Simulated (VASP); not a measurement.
Wanted: the native input for a VASP 6.6.1 run.

```yaml
Task: single point
Functional: PBE
Potentials_or_basis: VASP PAW PBE potentials, release 64 (Co, W_sv, Ni)
Cutoff: 520 eV
k_mesh: 1 × 1 × 1, shifted
Occupations: fermi-dirac, width 0.2025 eV
Spin: no spin polarisation
Dipole_correction: no
Further_INCAR_settings: LREAL = Auto; ALGO = Normal; EDIFF = 1e-06; NBANDS = 119; ISYM = 0
```

The structure of Co14NiW5 lies in POSCAR:

```
Co14NiW5
1.0
    6.4067140000     -0.0639040000     -0.2633820000
   -0.0639040000      6.1558140000      0.0545630000
   -0.2633820000      0.0545630000      6.6380590000
Co W Ni
14 5 1
Direct
    0.8295136345      0.9692682599      0.5225356955
    0.5050027315      0.2239319298      0.6283266285
    0.2531549410      0.4774647926      0.7907768737
    0.3111153719      0.3652850986      0.1887981318
    0.4504768613      0.5888603192      0.5647723997
    0.4747799690      0.0834953028      0.1724939088
    0.2486715552      0.7877023102      0.1196634755
   -0.1179949765      0.2333716131      0.8002200330
    0.9416043043      0.4601074218      0.0589515374
    0.5893024824      0.4477766947     -0.0363664097
    0.3557185562     -0.0723570779      0.4399236108
    0.6684586906      0.7611222002      0.2107011818
    0.8119252214      0.5944607492      0.6614091449
    0.2548963742      0.1526038167      0.8842106698
    0.0807581853      0.6193494712      0.4280121173
    0.0881553747      0.8475787739      0.7809174486
    0.6007481724      0.9092846958      0.8422511692
    0.8958499636      1.0594721920      0.1325375044
    0.7117808673      0.3817501065      0.3485511107
    0.1255326878      0.2335641932      0.5424795241
```

One way to write it, as run:

INCAR

```
ALGO = Normal
EDIFF = 1E-6
ENCUT = 520
GGA = PE
ISIF = 2
ISMEAR = -1
ISYM = 0
LASPH = True
LCHARG = False
LREAL = Auto
LWAVE = False
NBANDS = 119
NELM = 80
PREC = Accurate
SIGMA = 0.2025
```

KPOINTS

```
Automatic mesh
0
Gamma
  1 1 1
  0.25 0.25 0.25
```

Potentials or basis: VASP PAW PBE potentials, release 64 (Co, W_sv, Ni).

The run is started by

```sh
$ cat potpaw_PBE.64/Co/POTCAR potpaw_PBE.64/W_sv/POTCAR potpaw_PBE.64/Ni/POTCAR > POTCAR
$ mpirun -np 1 vasp_std > vasp.out
```

It gave:

The pressure is -5.7 GPa. The largest force is 3.128 eV/Å.

Caveat: the k points lie up to 1.02 Å⁻¹ apart, too coarse for converged energies, forces and pressures; the atoms stand as in a frame of molecular dynamics; the run has no spin polarisation.

Wall time 3.2 min on 1 thread of Intel(R) Xeon(R) Platinum 8488C (Sapphire Rapids) (shared host), peak memory 0.35 GiB.
